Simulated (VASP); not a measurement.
Set up this calculation in VASP 6.6.1, as the native input.

```yaml
Task: single point
Functional: PBE
Potentials_or_basis: VASP PAW PBE potentials, release 64 (Os, F, I)
Cutoff: 520 eV
k_mesh: 12 × 12 × 1
Occupations: fermi-dirac, width 0.02 eV
Spin: no spin polarisation
Dipole_correction: yes
Further_INCAR_settings: ALGO = Normal; EDIFF = 1e-06; NBANDS = 18
```

The structure of OsIF lies in POSCAR:

```
OsIF
1.0
    3.8017309160      0.0000000000      0.0000000000
   -1.9008654580      3.2923955516      0.0000000000
    0.0000000000      0.0000000000     29.5274035552
Os F I
1 1 1
Direct
    0.0000000000      0.0000000000      0.3074750867
    0.3333333333      0.6666666667      0.3418010149
    0.6666666667      0.3333333333      0.2651287139
```

The input as run:

INCAR

```
ALGO = Normal
DIPOL = 0.5 0.5 0.305
EDIFF = 1E-6
ENCUT = 520
GGA = PE
IDIPOL = 3
ISIF = 2
ISMEAR = -1
LASPH = T
LCHARG = F
LDIPOL = T
LREAL = F
LWAVE = F
NBANDS = 18
NELM = 80
PREC = Accurate
SIGMA = 0.02
```

KPOINTS

```
k-points
0
Gamma
  12 12 1
```

Potentials or basis: VASP PAW PBE potentials, release 64 (Os, F, I).

Run with:

```bash
$ cat potpaw_PBE.64/Os/POTCAR potpaw_PBE.64/F/POTCAR potpaw_PBE.64/I/POTCAR > POTCAR
$ mpirun -np 1 vasp_std > vasp.out
```

It gave:

* Largest force: 0.015 eV/Å
* Band gap on the k mesh: 1.34 eV, indirect (least direct gap 1.56 eV)

Caveat: spin-orbit coupling is left out, which moves the levels of the heavy elements.

Wall time 90 s on 1 thread of Intel(R) Xeon(R) 6975P-C (Granite Rapids) (shared host), peak memory 0.53 GiB.
